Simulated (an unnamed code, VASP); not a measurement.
TiRe in VASP and in the unnamed code

```
Ti Re
1.0
     3.11800    0.00000    0.00000
     0.00000    3.11800    0.00000
     0.00000    0.00000    3.11800
Ti Re
1 1
Direct
  0.50000 0.50000 0.50000
  0.00000 0.00000 0.00000
```

Alike in both runs: task single point; functional PBEsol; k mesh 10 × 10 × 10; occupations fermi-dirac, width 0.0272 eV; no spin polarisation.

```csv
,VASP,unnamed code
version,VASP 6.6.1,unnamed code
potentials or method,"VASP PAW PBE potentials, release 64 (Ti_sv, Re), cutoff 600 eV","all-electron LAPW, scalar-relativistic"
```

|  | VASP | unnamed code | unnamed code less VASP |
| --- | --- | --- | --- |
| pressure (GPa) | -7.8 | -7.7 | +0.09 |

VASP's potentials were made for PBE, not for PBEsol. The unnamed code ran all-electron here, and VASP with PAW potentials. The unnamed code's warnings: optics on partly filled bands.

Spin-orbit coupling is off throughout.

Run times:

- unnamed code: 82 s of wall time on 1 thread of an Intel Xeon Platinum 8488C (Sapphire Rapids), started by `dft run input.yaml --threads 1 --pin off --max-ram 3072MiB --backend cpu --events-out ev --progress --plain --runs-dir out`.

Each run was timed once on a shared host, so it is rough. A time includes anything else that the run computed. The unnamed code was a development build.
